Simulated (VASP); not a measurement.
# As (Fm-3m) in VASP: single point with PBE

Aim: the single point of As with PBE.

Everything below comes from runs of VASP 6.6.1. Logs are shortened: lines on timing, memory, paths and dates and some standing lists are left out, and cuts for length are marked.

### 1 The cell of the first run

Symmetry: Fm-3m, No. 225, cubic system. Conventional cell: a = 4.259 Å, b = 4.259 Å, c = 4.259 Å, α = 90.00°, β = 90.00°, γ = 90.00°. As (site symmetry m-3m) has 12 As at 3.01 Å within 4.0 Å.

This isn't the form of As at room conditions, which is rhombohedral.

### 2 Single point, PBE

Input file INCAR:

```
PREC     = Accurate       # precision mode
ENCUT    = 500            # plane-wave cutoff, eV
EDIFF    = 1E-6           # SCF threshold, eV
ISMEAR   = -1             # smearing method
SIGMA    = 0.1            # smearing width, eV
LREAL    = F              # projectors in reciprocal space
LASPH    = T              # aspherical terms in the spheres
NELM     = 120            # most SCF steps
ALGO     = Normal         # electronic algorithm
ISIF     = 2              # what is computed and relaxed
LWAVE    = F              # write WAVECAR
LCHARG   = F              # write CHGCAR
GGA      = PE             # functional
NBANDS   = 8              # bands
GGA_COMPAT= F
```

Input file KPOINTS:

```
regular mesh
0
Gamma
  14 14 14
```

Input file POSCAR:

```
As
1.0
    0.0000000000      2.1295121039      2.1295121039
    2.1295121039      0.0000000000      2.1295121039
    2.1295121039      2.1295121039      0.0000000000
As
1
Direct
    0.0000000000      0.0000000000      0.0000000000
```

Potentials or basis: VASP PAW PBE potentials, release 64 (As).

Launch:

```sh
> cat potpaw_PBE.64/As/POTCAR > POTCAR
> mpirun -np 1 vasp_std > vasp.out
```

OUTCAR:

```text
PREC = Accurate
   ENCUT = 500
   EDIFF = 1E-6
   ISMEAR = -1
   LREAL = F
   LASPH = T
   NELM = 120
   ISIF = 2
   GGA = PE

 ion  position               nearest neighbor table
   1  0.000  0.000  0.000-

  LATTYP: Found a face centered cubic cell.
 ALAT       =     4.2590242078

  Lattice vectors:

 A1 = (   0.0000000000,   2.1295121039,   2.1295121039)
 A2 = (   2.1295121039,   0.0000000000,   2.1295121039)
 A3 = (   2.1295121039,   2.1295121039,   0.0000000000)

Analysis of symmetry for initial positions (statically):
=====================================================================
 Subroutine PRICEL returns:
 Original cell was already a primitive cell.

 Routine SETGRP: Setting up the symmetry group for a
 face centered cubic supercell.

 Subroutine GETGRP returns: Found 48 space group operations
 (whereof 48 operations were pure point group operations)
 out of a pool of 48 trial point group operations.

The static configuration has the point symmetry O_h .

Analysis of symmetry for dynamics (positions and initial velocities):
=====================================================================
 Subroutine PRICEL returns:
 Original cell was already a primitive cell.

 Routine SETGRP: Setting up the symmetry group for a
 face centered cubic supercell.

 Subroutine GETGRP returns: Found 48 space group operations
 (whereof 48 operations were pure point group operations)
 out of a pool of 48 trial point group operations.

The dynamic configuration has the point symmetry O_h .

 Subroutine INISYM returns: Found 48 space group operations
 (whereof 48 operations are pure point group operations),
 and found     1 'primitive' translations

----------------------------------------------------------------------------------------

                                     Primitive cell

  volume of cell :      19.3139

  direct lattice vectors                    reciprocal lattice vectors
     0.000000000  2.129512104  2.129512104    -0.234795566  0.234795566  0.234795566
     2.129512104  0.000000000  2.129512104     0.234795566 -0.234795566  0.234795566
     2.129512104  2.129512104  0.000000000     0.234795566  0.234795566 -0.234795566

  length of vectors
     3.011584899  3.011584899  3.011584899     0.406677850  0.406677850  0.406677850

  position of ions in fractional coordinates (direct lattice)
     0.000000000  0.000000000  0.000000000

  ion indices of the primitive-cell ions
   primitive index   ion index
                 1           1

----------------------------------------------------------------------------------------

 KPOINTS: regular mesh

Automatic generation of k-mesh.
 Grid dimensions read from file:
 generate k-points for:   14   14   14

 Generating k-lattice:

  Cartesian coordinates                     Fractional coordinates (reciprocal lattice)
    -0.016771112  0.016771112  0.016771112     0.071428571  0.000000000  0.000000000
     0.016771112 -0.016771112  0.016771112     0.000000000  0.071428571  0.000000000
     0.016771112  0.016771112 -0.016771112     0.000000000  0.000000000  0.071428571

  Length of vectors
     0.029048418  0.029048418  0.029048418

  Shift w.r.t. Gamma in fractional coordinates (k-lattice)
     0.000000000  0.000000000  0.000000000

 Subroutine IBZKPT returns following result:
 ===========================================

 Found    104 irreducible k-points:

 Following reciprocal coordinates:
            Coordinates               Weight
  0.000000  0.000000  0.000000      1.000000
  0.071429  0.000000  0.000000      8.000000
  0.142857  0.000000  0.000000      8.000000
  0.214286  0.000000  0.000000      8.000000
  0.285714  0.000000  0.000000      8.000000
  0.357143  0.000000  0.000000      8.000000
[... 16 lines left out ...]
  0.214286  0.142857  0.000000     24.000000
  0.285714  0.142857  0.000000     24.000000
 [... further k-points ...]
   k-points           NKPTS =    104   k-points in BZ     NKDIM =    104   number of bands    NBANDS=      8
   number of dos      NEDOS =    301   number of ions     NIONS =      1
   total plane-waves  NPLWV =  13824
   dimension x,y,z NGX =    24 NGY =   24 NGZ =   24
   dimension x,y,z NGXF=    48 NGYF=   48 NGZF=   48
   ions per type =               1
   NGX,Y,Z   is equivalent  to a cutoff of  13.25, 13.25, 13.25 a.u.
   NGXF,Y,Z  is equivalent  to a cutoff of  26.50, 26.50, 26.50 a.u.
 SYSTEM =  unknown system
   PREC   = accura    normal or accurate (medium, high low for compatibility)
   ISTART =      0    job   : 0-new  1-cont  2-samecut
   ICHARG =      2    charge: 1-file 2-atom 10-const
   ISPIN  =      1    spin polarized calculation?
   LNONCOLLINEAR =      F non collinear calculations
   LSORBIT =      F    spin-orbit coupling
   LASPH  =      T    aspherical Exc in radial PAW
   ENCUT  =  500.0 eV  36.75 Ry    6.06 a.u.   5.49  5.49  5.49*2*pi/ulx,y,z
   NELM   =    120;   NELMIN=  2; NELMDL= -5     # of ELM steps
   EDIFF  = 0.1E-05   stopping-criterion for ELM
   LREAL  =      F    real-space projection
   EDIFFG = 0.1E-04   stopping-criterion for IOM
   NSW    =      0    number of steps for IOM
   IBRION =     -1    ionic relax: 0-MD 1-quasi-New 2-CG
   NFREE  =      0    steps in history (QN), initial steepest desc. (CG)
   ISIF   =      2    stress and relaxation
   ISYM   =      2    0-nonsym 1-usesym 2-fastsym
   POTIM  = 0.5000    time-step for ionic-motion
   TEBEG  =    0.0;   TEEND  =   0.0 temperature during run
   PSTRESS=    0.0 pullay stress
   NELECT =       5.0000    total number of electrons
   NUPDOWN=      -1.0000    fix difference up-down
   EMIN   =  10.00;   EMAX   =-10.00  energy-range for DOS
   EFERMI =   0.00;   METHOD = LEGACY
   ISMEAR =    -1;   SIGMA  =   0.10  broadening in eV -4-tet -1-fermi 0-gaus
   EFERMI_NEDOS =   21; number of points for ismear=-14 and -15
   IALGO  =     38    algorithm
   IMIX   =      4    mixing-type and parameters
     AMIX     =   0.40;   BMIX     =  1.00
     AMIX_MAG =   1.60;   BMIX_MAG =  1.00
  volume/ion in A,a.u.               =      19.31       130.34
  Fermi-wavevector in a.u.,A,eV,Ry     =   1.043377  1.971697 14.811795  1.088636
  Thomas-Fermi vector in A             =   2.178084
   LORBIT       =      0    0 simple, 1 ext, 2 COOP (PROOUT), +10 PAW based schemes
   GGA     = PE    functional components
   LHFCALC =     F    Hartree Fock is set to
   AEXX    =    0.0000 exact exchange contribution
   IVDW    =     0    specifies the selected vdW correction
   LEPSILON=     F    determine dielectric tensor
   LRPA    =     F    only Hartree local field effects (RPA)
 non-spin polarized calculation
  energy-cutoff  :      500.00
  volume of cell :       19.31
 maximum number of plane-waves:       531
 NGX is ok and might be reduce to    24

 number of electron       5.0000001 magnetization

 Free energy of the ion-electron system (eV)
  ---------------------------------------------------
  ext. energy  EPLUGINS =         0.00000000
  ---------------------------------------------------
  free energy    TOTEN  =        -4.13154610 eV

  energy without entropy =       -4.10568698  energy(sigma->0) =       -4.11861654

 E-fermi :   6.4506     XC(G=0): -10.7146

 val. band max:        6.4200917803   @ k =  -0.3571   0.2143   0.0714
 cond. band min:       6.5020570588   @ k =  -0.4286   0.3571   0.1429
 fundamental gap:      0.0819652785
 Fermi energy:         6.4505532830

 k-point     1 :       0.0000    0.0000    0.0000
  band No.  band energies     occupation
      1      -8.6375      2.00000
      2      12.0355      0.00000
      3      12.0355      0.00000
      4      12.0355      0.00000
      5      18.6868      0.00000
      6      18.6868      0.00000
      7      18.6868      0.00000
      8      20.2378      0.00000

 k-point     2 :       0.0714    0.0000    0.0000
  band No.  band energies     occupation
      1      -8.5193      2.00000
      2      11.0685      0.00000
      3      11.9031      0.00000
      4      11.9031      0.00000
      5      18.1613      0.00000
      6      18.9410      0.00000
      7      18.9410      0.00000
      8      20.7696      0.00000

 k-point     3 :       0.1429    0.0000    0.0000
  band No.  band energies     occupation
      1      -8.1662      2.00000
      2       8.9639      0.00000
      3      11.5777      0.00000
      4      11.5777      0.00000
      5      17.4149      0.00000
      6      19.4792      0.00000
      7      19.4792      0.00000
      8      21.9455      0.00000

 k-point     4 :       0.2143    0.0000    0.0000
  band No.  band energies     occupation
      1      -7.5847      2.00000
      2       6.5844      0.41540
      3      11.1910      0.00000
      4      11.1910      0.00000
      5      16.8284      0.00000
      6      19.5229      0.00000
      7      19.5229      0.00000
      8      22.4739      0.00000

 k-point     5 :       0.2857    0.0000    0.0000
  band No.  band energies     occupation
      1      -6.7908      2.00000
      2       4.2680      2.00000
      3      10.8391      0.00000
      4      10.8391      0.00000
      5      16.4239      0.00000
      6      18.8870      0.00000
      7      18.8870      0.00000
      8      21.5901      0.00000
[... 177 lines left out ...]
 k-point    22 :       0.1429    0.1429    0.0000
  band No.  band energies     occupation
      1      -8.0085      2.00000
      2       9.9632      0.00000
      3      10.4295      0.00000
      4      10.4295      0.00000
      5      15.9290      0.00000
      6      18.8649      0.00000
      7      21.0870      0.00000
      8      21.0870      0.00000

 k-point    23 :       0.2143    0.1429    0.0000
  band No.  band energies     occupation
      1      -7.5802      2.00000
      2       8.1827      0.00000
      3       9.8883      0.00000
      4      10.2209      0.00000
      5      15.6578      0.00000
      6      17.6916      0.00000
      7      21.3372      0.00000
      8      21.8552      0.00000

 k-point    24 :       0.2857    0.1429    0.0000
  band No.  band energies     occupation
      1      -6.9293      2.00000
      2       5.9916      1.97989
      3       9.4860      0.00000
      4       9.7284      0.00000
      5      15.6313      0.00000
      6      17.5243      0.00000
      7      21.1473      0.00000
      8      21.7002      0.00000

 [... further k-points ...]

------------------------ aborting loop because EDIFF is reached ----------------------------------------

  FORCE on cell =-STRESS in cart. coord.  units (eV):
  Direction    XX          YY          ZZ          XY          YZ          ZX
  --------------------------------------------------------------------------------------
  -------------------------------------------------------------------------------------
  Total        0.0053203      0.0053203      0.0053203     -0.0000000      0.0000000      0.0000000
  in kB        0.4413423      0.4413423      0.4413423     -0.0000000      0.0000000      0.0000000
  external PRESSURE =       0.4413423 kB  Pullay stress =       0.0000000 kB

 VOLUME and BASIS-vectors are now :
 -----------------------------------------------------------------------------
  energy-cutoff  :      500.00
  volume of cell :       19.31
      direct lattice vectors                 reciprocal lattice vectors
     0.000000000  2.129512104  2.129512104    -0.234795566  0.234795566  0.234795566
     2.129512104  0.000000000  2.129512104     0.234795566 -0.234795566  0.234795566
     2.129512104  2.129512104  0.000000000     0.234795566  0.234795566 -0.234795566

 POSITION                                       TOTAL-FORCE (eV/Angst)
 -----------------------------------------------------------------------------------
      0.00000      0.00000      0.00000        -0.000000     -0.000000     -0.000000
 -----------------------------------------------------------------------------------
    total drift:                                0.000000      0.000000     -0.000000

  FREE ENERGIE OF THE ION-ELECTRON SYSTEM (eV)
  ---------------------------------------------------
  free  energy   TOTEN  =        -4.1315460956 eV

  energy  without entropy=       -4.1056869807  energy(sigma->0) =       -4.11861654
```

Wall time 10 s (1 thread of Intel Xeon (Emerald Rapids), shared host); peak memory 0.14 GiB.

Results:

```
Free energy            : -4.1315 eV
Pressure               : 0.0 GPa
Band gap on the k mesh : zero (an odd number of electrons rules out a gap without spin polarisation)
```

Caveat: an odd number of electrons without spin polarisation forces a metal; a magnetic or distorted state may lie lower.

The gap in the log of VASP goes by the Fermi energy; the results here count the filled bands.